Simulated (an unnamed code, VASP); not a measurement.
**BN in VASP and in the unnamed code**

```
CELL_PARAMETERS angstrom
2.52269 0.00000 0.00000
-1.26135 2.18472 0.00000
0.00000 0.00000 4.17433
ATOMIC_POSITIONS crystal
B 0.33333 0.66667 0.99980
B 0.66667 0.33333 0.49980
N 0.33333 0.66667 0.37420
N 0.66667 0.33333 0.87420
```

Alike in both runs: functional LDA; k mesh 9 × 9 × 6; occupations gaussian, width 0.02 eV; no spin polarisation.

The unnamed code relaxed the structure, and its values are those at the end. VASP's run is a single point on that final structure, the one shown.

|  | VASP | unnamed code |
| --- | --- | --- |
| version | VASP 6.6.1 | unnamed code |
| potentials or method | VASP PAW LDA potentials, release 64 (B_h, N_h), cutoff 910 eV | scalar-relativistic, plane waves, PAW |
| valence electrons in the cell | 16 | 16 |

VASP gave:

- gap on the k mesh at the Fermi level (eV): 4.91
- least direct gap on the mesh (eV): 8.28

**Question.** Which values does the unnamed code return?

**Answer.** gap on the k mesh at the Fermi level (eV): 4.92; least direct gap on the mesh (eV): 8.29.

LDA's correlation is that of Perdew and Zunger in VASP and of Perdew and Wang (1992) in the unnamed code.

Noted on VASP's run: the cutoff is short for stress, so the pressure is rough.

Cost of the runs:

|  | VASP | unnamed code |
| --- | --- | --- |
| wall time | not given | 3.5 s |
| run on | 1 core | 4 threads |
| processor | AMD EPYC 7R13 (Zen 3) | Intel Xeon Platinum 8375C (Ice Lake) |
| launch command | `mpirun -np 1 vasp_std > vasp.out` | `dft run input.yaml --threads 4 --pin off --max-ram 10240MiB --backend cpu --events-out ev --progress --plain --runs-dir out` |

Each time is that of a single run on a shared host, so it is rough. The unnamed code's time covers its whole relaxation, of 7 steps. The unnamed code was a development build. These times show the scale of the cost.
